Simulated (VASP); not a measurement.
# AlN (F-43m) in VASP: G0W0 quasiparticle levels with PBE

Aim: the G0W0 quasiparticle levels of AlN with PBE.

Everything below comes from runs of VASP 6.6.1. Logs are shortened: lines on timing, memory, paths and dates and some standing lists are left out, and cuts for length are marked.

## 1. The cell of the first run

It takes space group F-43m (No. 216, cubic). The conventional cell has a = 4.370 Å, b = 4.370 Å, c = 4.370 Å, α = 90.00°, β = 90.00°, γ = 90.00°. Within 2.5 Å of Al (site symmetry -43m) lie 4 N at 1.89 Å. Within 2.5 Å of N (site symmetry -43m) lie 4 Al at 1.89 Å.

## 2. G0W0 quasiparticle levels, PBE

The input, POSCAR:

```
AlN
1.0
    0.0000000000      2.1848764125      2.1848764125
    2.1848764125      0.0000000000      2.1848764125
    2.1848764125      2.1848764125      0.0000000000
Al N
1 1
Direct
    0.0000000000      0.0000000000      0.0000000000
    0.2500000000      0.2500000000      0.2500000000
```

The input, INCAR.step1:

```
SYSTEM = AlN
ALGO = Normal
EDIFF = 1E-8
ENCUT = 500
GGA = PE
ISMEAR = 0
LASPH = .TRUE.
LCHARG = .FALSE.
LREAL = .FALSE.
LWAVE = .TRUE.
NELM = 60
PREC = Accurate
SIGMA = 0.01
```

The input, INCAR.step2:

```
SYSTEM = AlN
ALGO = Exact
EDIFF = 1E-8
ENCUT = 500
GGA = PE
ISMEAR = 0
ISTART = 1
LASPH = .TRUE.
LCHARG = .FALSE.
LOPTICS = .TRUE.
LREAL = .FALSE.
LWAVE = .TRUE.
NBANDS = 34
NELM = 1
PREC = Accurate
SIGMA = 0.01
```

The input, INCAR.step3:

```
SYSTEM = AlN
ALGO = EVGW0
EDIFF = 1E-8
ENCUT = 500
ENCUTGW = 60
GGA = PE
ISMEAR = 0
ISTART = 1
LASPH = .TRUE.
LCHARG = .FALSE.
LREAL = .FALSE.
LWAVE = .FALSE.
NBANDS = 34
NBANDSGW = 12
NELMGW = 1
NOMEGA = 48
PREC = Accurate
PRECFOCK = Fast
SIGMA = 0.01
```

The input, KPOINTS:

```
k-points
0
G
  6 6 6
  0 0 0
```

Potentials or basis: VASP PAW PBE potentials, release 64 (Al_GW, N_GW).

Started as:

```bash
> cat potpaw_PBE.64/Al_GW/POTCAR potpaw_PBE.64/N_GW/POTCAR > POTCAR
> cp INCAR.step1 INCAR
> mpirun -np 1 vasp_std > vasp.out
> cp INCAR.step2 INCAR
> mpirun -np 1 vasp_std > vasp.out
> cp INCAR.step3 INCAR
> mpirun -np 1 vasp_std > vasp.out
```

OUTCAR:

```text
SYSTEM = AlN
   EDIFF = 1E-8
   ENCUT = 500
   ENCUTGW = 60
   GGA = PE
   ISMEAR = 0
   ISTART = 1
   LASPH = .TRUE.
   LREAL = .FALSE.
   NELMGW = 1
   PREC = Accurate
   PRECFOCK = Fast

 ion  position               nearest neighbor table
   1  0.000  0.000  0.000-   2 1.89   2 1.89   2 1.89   2 1.89
   2  0.250  0.250  0.250-   1 1.89   1 1.89   1 1.89   1 1.89

  LATTYP: Found a face centered cubic cell.
 ALAT       =     4.3697528250

  Lattice vectors:

 A1 = (   0.0000000000,   2.1848764125,   2.1848764125)
 A2 = (   2.1848764125,   0.0000000000,   2.1848764125)
 A3 = (   2.1848764125,   2.1848764125,   0.0000000000)

Analysis of symmetry for initial positions (statically):
=====================================================================
 Subroutine PRICEL returns:
 Original cell was already a primitive cell.

 Routine SETGRP: Setting up the symmetry group for a
 face centered cubic supercell.

 Subroutine GETGRP returns: Found 24 space group operations
 (whereof 24 operations were pure point group operations)
 out of a pool of 48 trial point group operations.

The static configuration has the point symmetry T_d .

Analysis of symmetry for dynamics (positions and initial velocities):
=====================================================================
 Subroutine PRICEL returns:
 Original cell was already a primitive cell.

 Routine SETGRP: Setting up the symmetry group for a
 face centered cubic supercell.

 Subroutine GETGRP returns: Found 24 space group operations
 (whereof 24 operations were pure point group operations)
 out of a pool of 48 trial point group operations.

The dynamic configuration has the point symmetry T_d .

 Subroutine INISYM returns: Found 24 space group operations
 (whereof 24 operations are pure point group operations),
 and found     1 'primitive' translations

----------------------------------------------------------------------------------------

                                     Primitive cell

  volume of cell :      20.8598

  direct lattice vectors                    reciprocal lattice vectors
     0.000000000  2.184876412  2.184876412    -0.228845896  0.228845896  0.228845896
     2.184876412  0.000000000  2.184876412     0.228845896 -0.228845896  0.228845896
     2.184876412  2.184876412  0.000000000     0.228845896  0.228845896 -0.228845896

  length of vectors
     3.089881855  3.089881855  3.089881855     0.396372719  0.396372719  0.396372719

  position of ions in fractional coordinates (direct lattice)
     0.000000000  0.000000000  0.000000000
     0.250000000  0.250000000  0.250000000

  ion indices of the primitive-cell ions
   primitive index   ion index
                 1           1
                 2           2

----------------------------------------------------------------------------------------

 KPOINTS: k-points

Automatic generation of k-mesh.
 Grid dimensions read from file:
 generate k-points for:    6    6    6

 Generating k-lattice:

  Cartesian coordinates                     Fractional coordinates (reciprocal lattice)
    -0.038140983  0.038140983  0.038140983     0.166666667  0.000000000  0.000000000
     0.038140983 -0.038140983  0.038140983     0.000000000  0.166666667  0.000000000
     0.038140983  0.038140983 -0.038140983     0.000000000  0.000000000  0.166666667

  Length of vectors
     0.066062120  0.066062120  0.066062120

  Shift w.r.t. Gamma in fractional coordinates (k-lattice)
     0.000000000  0.000000000  0.000000000

 Subroutine IBZKPT returns following result:
 ===========================================

 Found     16 irreducible k-points:

 Following reciprocal coordinates:
            Coordinates               Weight
  0.000000  0.000000  0.000000      1.000000
  0.166667  0.000000  0.000000      8.000000
  0.333333  0.000000  0.000000      8.000000
  0.500000  0.000000  0.000000      4.000000
  0.166667  0.166667  0.000000      6.000000
  0.333333  0.166667  0.000000     24.000000
[... 8 lines left out ...]
 -0.333333  0.333333  0.166667     24.000000
 -0.333333  0.500000  0.166667     12.000000
   k-points           NKPTS =     16   k-points in BZ     NKDIM =    216   number of bands    NBANDS=     34
   number of dos      NEDOS =    301   number of ions     NIONS =      2
   total plane-waves  NPLWV =  13824
   dimension x,y,z NGX =    24 NGY =   24 NGZ =   24
   dimension x,y,z NGXF=    48 NGYF=   48 NGZF=   48
   ions per type =               1   1
   NGX,Y,Z   is equivalent  to a cutoff of  12.91, 12.91, 12.91 a.u.
   NGXF,Y,Z  is equivalent  to a cutoff of  25.83, 25.83, 25.83 a.u.
 SYSTEM =  AlN
   PREC   = accura    normal or accurate (medium, high low for compatibility)
   ISTART =      1    job   : 0-new  1-cont  2-samecut
   ICHARG =      0    charge: 1-file 2-atom 10-const
   ISPIN  =      1    spin polarized calculation?
   LNONCOLLINEAR =      F non collinear calculations
   LSORBIT =      F    spin-orbit coupling
   LASPH  =      T    aspherical Exc in radial PAW
   ENCUT  =  500.0 eV  36.75 Ry    6.06 a.u.   5.63  5.63  5.63*2*pi/ulx,y,z
   NELM   =     60;   NELMIN=  2; NELMDL=  0     # of ELM steps
   EDIFF  = 0.1E-07   stopping-criterion for ELM
   LREAL  =      F    real-space projection
   EDIFFG = 0.1E-06   stopping-criterion for IOM
   NSW    =      0    number of steps for IOM
   IBRION =     -1    ionic relax: 0-MD 1-quasi-New 2-CG
   NFREE  =      0    steps in history (QN), initial steepest desc. (CG)
   ISIF   =      0    stress and relaxation
   ISYM   =      3    0-nonsym 1-usesym 2-fastsym
   POTIM  = 0.5000    time-step for ionic-motion
   TEBEG  =    0.0;   TEEND  =   0.0 temperature during run
   PSTRESS=    0.0 pullay stress
   NELECT =       8.0000    total number of electrons
   NUPDOWN=      -1.0000    fix difference up-down
   EMIN   =  10.00;   EMAX   =-10.00  energy-range for DOS
   EFERMI =   0.00;   METHOD = LEGACY
   ISMEAR =     0;   SIGMA  =   0.01  broadening in eV -4-tet -1-fermi 0-gaus
   EFERMI_NEDOS =   21; number of points for ismear=-14 and -15
   IALGO  =     38    algorithm
   IMIX   =      4    mixing-type and parameters
     AMIX     =   0.40;   BMIX     =  1.00
     AMIX_MAG =   1.60;   BMIX_MAG =  1.00
  volume/ion in A,a.u.               =      10.43        70.38
  Fermi-wavevector in a.u.,A,eV,Ry     =   1.189418  2.247675 19.248378  1.414716
  Thomas-Fermi vector in A             =   2.325526
   LORBIT       =      0    0 simple, 1 ext, 2 COOP (PROOUT), +10 PAW based schemes
   GGA     = PE    functional components
   LHFCALC =     T    Hartree Fock is set to
   PRECFOCK=fast      Normal, Fast or Accurate (Low or Medium for compatibility)
   ENCUT4O =  -1.0   cutoff for four orbital integrals eV
   NKREDX  =     1    reduce k-point grid by
   NKREDY  =     1    reduce k-point grid by
   NKREDZ  =     1    reduce k-point grid by
   AEXX    =    1.0000 exact exchange contribution
   HFSCREEN=    0.0000 screening length (either q_TF or 0.3 A-1)
   HFSCREENC=   0.0000 screening length for correlation (either q_TF or 0.3 A-1)
   ENCUTFOCK=  -1.0 apply spherical cutoff to Coloumb kernel
   IVDW    =     0    specifies the selected vdW correction
   LEPSILON=     F    determine dielectric tensor
   LRPA    =     F    only Hartree local field effects (RPA)
   LRPAFORCE           =     F    calculate RPA forces
   ENCUTGW             =  60.0    cutoff for response function in eV
   ENCUTGWSOFT         =  48.0    soft cutoff for Coulomb kernel in GW response function in eV
   ENCUTLF             =  -1.0    cutoff for local field effects
   NELMGW              =     1    number of iterations in solving QP/BSE equation
   NELMHF              =     1    number of iterations in the inner HF iteration
   NKREDLFX            =     1    NKREDLFY  =   1   NKREDLFZ  =   1
 non-spin polarized calculation
 Gauss-broadening in eV      SIGMA  =   0.01
  energy-cutoff  :      500.00
  volume of cell :       20.86
 maximum number of plane-waves:       544
 NGX is ok and might be reduce to    24
  NGX = 14; NGY = 14; NGZ = 14
   NGX = 11   NGY = 11   NGZ = 11
 maximum number of plane-waves:        26
 NGX is ok and might be reduce to    10

 QP shifts <psi_nk| G(iteration)W_0 |psi_nk>: iteration 1
 for sc-GW calculations column KS-energies equals QP-energies in previous step
 and V_xc(KS)=  KS-energies - (<T + V_ion + V_H > + <T+V_H+V_ion>^1  + <V_x>^1)

 k-point   1 :       0.0000    0.0000    0.0000
  band No.  KS-energies  QP-energies   sigma(KS)   V_xc(KS)     V^pw_x(r,r')   Z            occupation Imag(sigma)

      1     -10.0406     -11.3201     -16.5397     -14.7916     -24.7668       0.7319       2.0000       1.2628
      2       4.9386       4.5829     -17.2079     -16.7545     -20.7689       0.7846       2.0000       0.0832
      3       4.9386       4.5829     -17.2079     -16.7545     -20.7689       0.7846       2.0000       0.0832
      4       4.9386       4.5829     -17.2079     -16.7545     -20.7689       0.7846       2.0000       0.0832
      5       9.1192       9.9451     -11.4857     -12.4999      -7.8612       0.8144       0.0000      -0.0707
      6      17.4757      18.7021      -8.7456     -10.2741      -4.0454       0.8023       0.0000      -0.1290
      7      17.4757      18.7021      -8.7456     -10.2741      -4.0454       0.8023       0.0000      -0.1290
      8      17.4757      18.7021      -8.7456     -10.2741      -4.0454       0.8023       0.0000      -0.1290
      9      22.6076      23.9309      -8.7862     -10.4492      -3.6930       0.7957       0.0000      -0.2939
     10      22.6076      23.9309      -8.7862     -10.4492      -3.6930       0.7957       0.0000      -0.2939
     11      24.0038      24.7891      -8.6555      -9.6471      -2.5902       0.7919       0.0000      -0.7949
     12      24.0038      24.7891      -8.6555      -9.6471      -2.5902       0.7919       0.0000      -0.7949

 k-point   2 :       0.1667    0.0000    0.0000
  band No.  KS-energies  QP-energies   sigma(KS)   V_xc(KS)     V^pw_x(r,r')   Z            occupation Imag(sigma)
[... 225 lines left out ...]
      1      -7.3197      -8.4015     -18.3643     -16.8540     -26.2418       0.7163       2.0000       0.8043
      2       0.6251      -0.2966     -14.8940     -13.6554     -19.0746       0.7442       2.0000       0.1638
      3       2.1585       1.3480     -15.5173     -14.4551     -19.3685       0.7632       2.0000       0.1191
      4       2.4352       1.6452     -15.0708     -14.0437     -18.6302       0.7692       2.0000       0.1075
      5      10.1832      11.0541     -10.0163     -11.0906      -6.3989       0.8106       0.0000      -0.0750
      6      15.2426      16.4613      -9.6797     -11.1878      -5.3929       0.8081       0.0000      -0.0975
      7      17.9020      19.0613      -9.5464     -11.0180      -4.2802       0.7878       0.0000      -0.2477
      8      17.9453      19.7122     -11.8843     -14.1759      -6.8419       0.7710       0.0000      -0.2027
      9      21.4824      22.8343      -9.9368     -11.7274      -4.0003       0.7550       0.0000      -0.4028
     10      25.1220      26.3178      -8.8326     -10.3644      -2.9651       0.7807       0.0000      -0.5436
     11      29.4596      31.2562     -10.2957     -12.5683      -4.0201       0.7906       0.0000      -0.9882
     12      30.5446      32.4138     -10.0531     -12.3954      -4.1394       0.7980       0.0000      -0.9429
```

Run time: 2.4 min. Hardware: 1 thread of Intel Xeon 8259CL, shared host; peak memory 0.24 GiB.

What came out:

```yaml
Band_gap_on_the_k_mesh_mean-field_level: 3.31 eV, indirect (least direct gap 4.18 eV)
Quasiparticle_gap: 4.24 eV
Least_direct_quasiparticle_gap: 5.36 eV
```

Caveat: bands, screening cutoff and mesh are small and nothing is extrapolated, so the quasiparticle values aren't converged. A k mesh can miss the band edges.
